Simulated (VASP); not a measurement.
Wanted: the native input for a VASP 6.6.1 run.

- Task: single point
- Functional: PBE
- Dispersion: D3(BJ)
- Potentials or basis: VASP PAW PBE potentials, release 64 (Si, Cl, H)
- Cutoff: 520 eV
- k mesh: 2 × 2 × 1
- Occupations: gaussian, width 0.05 eV
- Spin: no spin polarisation
- Dipole correction: yes
- Further INCAR settings: LREAL = Auto; ALGO = Normal; EDIFF = 1e-06; NBANDS = 126

The structure of Si4HCl lies in POSCAR:

```
Si4HCl
1.0
    7.6671877214      0.0000000000      0.0000000000
    0.0000000000     10.8430408608      0.0000000000
    0.0000000000      0.0000000000     24.6199680247
Si Cl H
32 8 8
Direct
    0.2500000000      0.5000000000      0.3937382107
    0.2500000000      0.0000000000      0.3937382107
    0.7500000000      0.5000000000      0.3937382107
    0.7500000000      0.0000000000      0.3937382107
    0.5000000000      0.6250000000      0.3937382107
    0.5000000000      0.1250000000      0.3937382107
    0.0000000000      0.6250000000      0.3937382107
    0.0000000000      0.1250000000      0.3937382107
    0.5000000000      0.7500000000      0.4715935892
    0.5000000000      0.2500000000      0.4715935892
    0.0000000000      0.7500000000      0.4715935892
    0.0000000000      0.2500000000      0.4715935892
    0.7500000000      0.8750000000      0.4715935892
    0.7500000000      0.3750000000      0.4715935892
    0.2500000000      0.8750000000      0.4715935892
    0.2500000000      0.3750000000      0.4715935892
    0.7500000000      0.0007252525      0.5486784458
    0.7500000000      0.5007252525      0.5486784458
    0.2500000000      0.0007252525      0.5486784458
    0.2500000000      0.5007252525      0.5486784458
    0.0000000000      0.1242747475      0.5486784458
    0.0000000000      0.6242747475      0.5486784458
    0.5000000000      0.1242747475      0.5486784458
    0.5000000000      0.6242747475      0.5486784458
    0.0000000000      0.2506579689      0.6260722512
    0.0000000000      0.7506579689      0.6260722512
    0.5000000000      0.2506579689      0.6260722512
    0.5000000000      0.7506579689      0.6260722512
    0.2500000000      0.3743420311      0.6260722512
    0.2500000000      0.8743420311      0.6260722512
    0.7500000000      0.3743420311      0.6260722512
    0.7500000000      0.8743420311      0.6260722512
    0.2500000000      0.4284613740      0.3165536473
    0.2500000000      0.9284613740      0.3165536473
    0.7500000000      0.4284613740      0.3165536473
    0.7500000000      0.9284613740      0.3165536473
    0.5000000000      0.6965386260      0.3165536473
    0.5000000000      0.1965386260      0.3165536473
    0.0000000000      0.6965386260      0.3165536473
    0.0000000000      0.1965386260      0.3165536473
    0.0000000000      0.1688847010      0.6754292597
    0.0000000000      0.6688847010      0.6754292597
    0.5000000000      0.1688847010      0.6754292597
    0.5000000000      0.6688847010      0.6754292597
    0.2500000000      0.4561152990      0.6754292597
    0.2500000000      0.9561152990      0.6754292597
    0.7500000000      0.4561152990      0.6754292597
    0.7500000000      0.9561152990      0.6754292597
```

One way to write it, as run:

INCAR

```
PREC = Accurate ; ENCUT = 520
EDIFF = 1E-6 ; ISMEAR = 0
SIGMA = 0.05 ; LREAL = Auto
LASPH = T ; NELM = 60
ALGO = Normal ; ISIF = 2
LWAVE = F ; LCHARG = T
LDIPOL = T ; IDIPOL = 3
DIPOL = 0.5 0.5 0.505 ; GGA = PE
IVDW = 12 ; LELF = T
LVHAR = T ; LVACPOTAV = T
NBANDS = 126 ; NCORE = 4
```

KPOINTS

```
Automatic mesh
0
Gamma
  2 2 1
```

Potentials or basis: VASP PAW PBE potentials, release 64 (Si, Cl, H).

The run is started by

```sh
$ cat potpaw_PBE.64/Si/POTCAR potpaw_PBE.64/Cl/POTCAR potpaw_PBE.64/H/POTCAR > POTCAR
$ mpirun -np 4 vasp_std > vasp.out
```

Results of the run:

```json
{
  "Largest force": "0.573 eV/Å",
  "Band gap on the k mesh": "1.00 eV",
  "Dispersion energy per atom": "-0.203 eV"
}
```

Wall time 24 min on 4 MPI ranks on Oxide Virtual Turin-like Processor, with other jobs on the host, peak memory 0.66 GiB a rank.
